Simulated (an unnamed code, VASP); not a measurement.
Two plane-wave programs on ScRu4

```
Ru Sc
1.0
     5.04285    0.00000    0.00000
     2.52143   -4.38014    0.00000
     1.84667    0.00000  -10.47296
Ru Sc
12 3
Direct
  0.57120 0.00000 0.80130
  0.42880 0.00000 0.19870
  0.57060 0.49860 0.80070
  0.93080 0.49860 0.19930
  0.42940 0.50140 0.19930
  0.06920 0.50140 0.80070
  0.33310 0.33380 0.00000
  0.66690 0.66620 0.00000
  0.47220 0.34000 0.59340
  0.18780 0.34000 0.40660
  0.52780 0.66000 0.40660
  0.81220 0.66000 0.59340
  0.12630 0.00000 0.64480
  0.87370 0.00000 0.35520
  0.00000 0.00000 0.00000
```

Alike in both runs: task single point; functional PBE; k mesh 6 × 6 × 3; occupations gaussian, width 0.011 eV; no spin polarisation.

|  | VASP | unnamed code |
| --- | --- | --- |
| version | VASP 6.6.1 | unnamed code |
| potentials or method | VASP PAW PBE potentials, release 64 (Ru_pv, Sc_sv) | PAW plane waves |
| plane-wave cutoff (eV) | 520 | 420 |
| valence electrons in the cell | 201 | 225 |

|  | VASP | unnamed code | unnamed code less VASP |
| --- | --- | --- | --- |
| pressure (GPa) | 9.4 | 9.3 | -0.10 |
| rms of the force components (eV/Å) | 0.421 | 0.422 | +0.0001 |

With one functional, cell and mesh, what is left measures potentials, basis and numerics. VASP's potentials hold 201 valence electrons a cell and the unnamed code's 225, so a difference there can come from the potentials and not from the codes.
